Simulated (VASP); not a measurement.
Wanted: the native input for a VASP 6.6.1 run.

* Task: single point
* Functional: PBEsol
* Potentials or basis: VASP PAW PBE potentials, release 64 (Pb_d, Cs_sv, Cl)
* Cutoff: 520 eV
* k mesh: 5 × 5 × 5
* Occupations: fermi-dirac, width 0.05 eV
* Spin: no spin polarisation
* Dipole correction: no
* Further INCAR settings: ALGO = Normal; EDIFF = 1e-06; NBANDS = 30

The structure of CsPbCl3 lies in POSCAR:

```
CsPbCl3
1.0
    5.6050000000      0.0000000000      0.0000000000
    0.0000000000      5.6050000000      0.0000000000
    0.0000000000      0.0000000000      5.6050000000
Pb Cs Cl
1 1 3
Direct
    0.4937920000      0.4986730000      0.5000720000
   -0.0069170000      0.0008100000      0.0009270000
    0.4971890000      0.0032210000      0.5056030000
   -0.0031200000      0.5006000000      0.5007600000
    0.5014110000      0.5033340000      0.0026590000
```

This cell differs from its parent crystal: atoms moved at random.

These files were run (other wordings do the same):

INCAR

```
SYSTEM = CsPbCl3
ALGO = Normal ; EDIFF = 1E-6
ENCUT = 520 ; GGA = PS
ISIF = 2 ; ISMEAR = -1
LASPH = .True. ; LCHARG = .False.
LREAL = .False. ; LWAVE = .False.
NBANDS = 30 ; NELM = 60
PREC = Accurate ; SIGMA = 0.05
```

KPOINTS

```
k-points
0
Gamma
  5 5 5
  0 0 0
```

Potentials or basis: VASP PAW PBE potentials, release 64 (Pb_d, Cs_sv, Cl).

Run with:

```sh
$ cat potpaw_PBE.64/Pb_d/POTCAR potpaw_PBE.64/Cs_sv/POTCAR potpaw_PBE.64/Cl/POTCAR > POTCAR
$ mpirun -np 1 vasp_std > vasp.out
```

Results of the run:

```json
{"Pressure": "0.1 GPa", "Largest force": "0.086 eV/Å", "Band gap on the k mesh": "2.84 eV"}
```

Caveat: the cell differs from its parent crystal (atoms moved at random); the PAW data sets were made with another functional, which shifts forces and pressure a little; spin-orbit coupling is left out, which moves the levels of the heavy elements.

Run time: 3.3 min on 1 thread of Intel(R) Xeon(R) Platinum 8488C (Sapphire Rapids), on a shared host, peak memory 0.45 GiB.
